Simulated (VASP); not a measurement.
Set up this calculation in VASP 6.6.1, as the native input.

```yaml
Task: single point
Functional: PBEsol
Potentials_or_basis: VASP PAW PBE potentials, release 64 (Cu, Au)
Cutoff: 520 eV
k_mesh: 14 × 14 × 12
Occupations: gaussian, width 0.1 eV
Spin: no spin polarisation
Dipole_correction: no
k_mesh_for_the_DOS: 21 × 21 × 18
Occupations_for_the_DOS: tetrahedron
Further_INCAR_settings: ALGO = Normal; EDIFF = 1e-07
```

CuAu:

```xyz
2
Lattice="2.8343 0.0000 0.0000 0.0000 2.8343 0.0000 0.0000 0.0000 3.5383" Properties=species:S:1:pos:R:3 pbc="T T T"
Cu    1.4171    1.4171    1.7692
Au    0.0000    0.0000    0.0000
```

These files were run (other wordings do the same):

POSCAR

```
CuAu
1.0
    2.8342699442      0.0000000000      0.0000000000
    0.0000000000      2.8342699442      0.0000000000
    0.0000000000      0.0000000000      3.5383398490
Cu Au
1 1
Direct
    0.5000000000      0.5000000000      0.5000000000
    0.0000000000      0.0000000000      0.0000000000
```

INCAR.step1

```
ALGO = Normal ; EDIFF = 1E-7
ENCUT = 520 ; GGA = PS
ISIF = 2 ; ISMEAR = 0
LASPH = T ; LCHARG = T
LMAXMIX = 4 ; LREAL = F
LWAVE = F ; NBANDS = 18
NELM = 100 ; PREC = Accurate
SIGMA = 0.1
```

KPOINTS.step1

```
k-points
0
Gamma
  14 14 12
```

INCAR.step2

```
ALGO = Normal ; EDIFF = 1E-7
ENCUT = 520 ; GGA = PS
ICHARG = 11 ; ISIF = 2
ISMEAR = -5 ; LASPH = T
LCHARG = F ; LMAXMIX = 4
LORBIT = 11 ; LREAL = F
LWAVE = F ; NEDOS = 1001
NELM = 100 ; PREC = Accurate
SIGMA = 0.1
```

KPOINTS.step2

```
k-points
0
Gamma
  21 21 18
```

Potentials or basis: VASP PAW PBE potentials, release 64 (Cu, Au).

Command:

```bash
$ cat potpaw_PBE.64/Cu/POTCAR potpaw_PBE.64/Au/POTCAR > POTCAR
$ cp INCAR.step1 INCAR
$ cp KPOINTS.step1 KPOINTS
$ mpirun -np 1 vasp_std > vasp.out
$ cp INCAR.step2 INCAR
$ cp KPOINTS.step2 KPOINTS
$ mpirun -np 1 vasp_std > vasp.out
```

Results of the run:

```
Valence electrons inside the program's atomic spheres : Cu 9.95; Au 9.74
```

Wall time 9.4 min on 1 thread of AMD EPYC 7R43 64-Core Processor (Zen 3), on a shared host, peak memory 0.4 GiB.
